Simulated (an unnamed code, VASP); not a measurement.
# One calculation of BN, two programs

Contents of INCAR:

```
PREC     = Accurate       # precision mode
ENCUT    = 520            # plane-wave cutoff, eV
EDIFF    = 1E-7           # SCF threshold, eV
ISMEAR   = 0              # smearing method
SIGMA    = 0.02           # smearing width, eV
LREAL    = F              # projectors in reciprocal space
LASPH    = T              # aspherical terms in the spheres
NELM     = 120            # most SCF steps
ALGO     = Normal         # electronic algorithm
ISIF     = 2              # what is computed and relaxed
LWAVE    = F              # write WAVECAR
LCHARG   = F              # write CHGCAR
GGA      = CA             # functional
IBRION   = 2              # ionic algorithm
NSW      = 60             # ionic steps
EDIFFG   = -0.002         # ionic threshold
GGA_COMPAT= F            
NELMIN   = 4
```

File KPOINTS:

```
regular mesh
0
Gamma
  10 10 10
```

Contents of POSCAR:

```
BN
1.0
    0.0000000000      1.7720054280      1.7720054280
    1.7720054280      0.0000000000      1.7720054280
    1.7720054280      1.7720054280      0.0000000000
B N
1 1
Direct
    0.0000000000      0.0000000000      0.0000000000
    0.2500000000      0.2500000000      0.2500000000
```

Input for the unnamed code:

```yaml
crystal:
  lattice:
    - [0.0, 1.772005428, 1.772005428]
    - [1.772005428, 0.0, 1.772005428]
    - [1.772005428, 1.772005428, 0.0]
  atoms:
    - { symbol: B, position: [0.0, 0.0, 0.0] }
    - { symbol: "N", position: [0.25, 0.25, 0.25] }
basis:
  ecutwfc: 420
kpoints:
  mp_grid: { grid: [10, 10, 10] }
hamiltonian:
  xc: lda
  pseudopotentials: { kind: paw, paw: { folder: soft_1 } }
scf:
  occupations: { method: gaussian, width: 0.02 }
output:
  forces: true
  stress: true
  eigenvalues: true
relax:
  adjacent_minimum: "off"
  f_tol: 0.002
  max_steps: 40
```

Change from the starting cell: strained cell.

Alike in both runs: task relaxation of the atoms; functional LDA; k mesh 10 × 10 × 10; occupations gaussian, width 0.02 eV; no spin polarisation.

|  | VASP | unnamed code |
| --- | --- | --- |
| version | VASP 6.6.1 | unnamed code |
| potentials or method | VASP PAW LDA potentials, release 64 (B, N) | scalar-relativistic, plane waves, PAW |
| plane-wave cutoff (eV) | 520 | 420 |
| valence electrons in the cell | 8 | 8 |

```tsv
	VASP	unnamed code	unnamed code less VASP
gap on the k mesh at the Fermi level, each at its own relaxed structure (eV)	4.41	4.42	+0.013
```

The unnamed code warns that its potentials were made for another functional, while VASP's fit it. LDA's correlation is that of Perdew and Zunger in VASP and of Perdew and Wang (1992) in the unnamed code. The unnamed code's warnings: stress scf threshold loose.

Noted on VASP's run: the relaxation stopped at its first step, so nothing moved.

Cost of the runs:

|  | unnamed code | VASP |
| --- | --- | --- |
| wall time | 0.38 s | not given |
| run on | 4 threads | 1 core |
| processor | Intel Xeon Platinum 8488C (Sapphire Rapids) | Intel Xeon 8259CL |
| launch command | `dft run input.yaml --threads 4 --pin off --max-ram 10240MiB --backend cpu --events-out ev --progress --plain --runs-dir out` | `mpirun -np 1 vasp_std > vasp.out` |

Each run was timed once on a host shared with other jobs, which can slow it. The unnamed code's time covers its whole relaxation. The unnamed code was a development build.
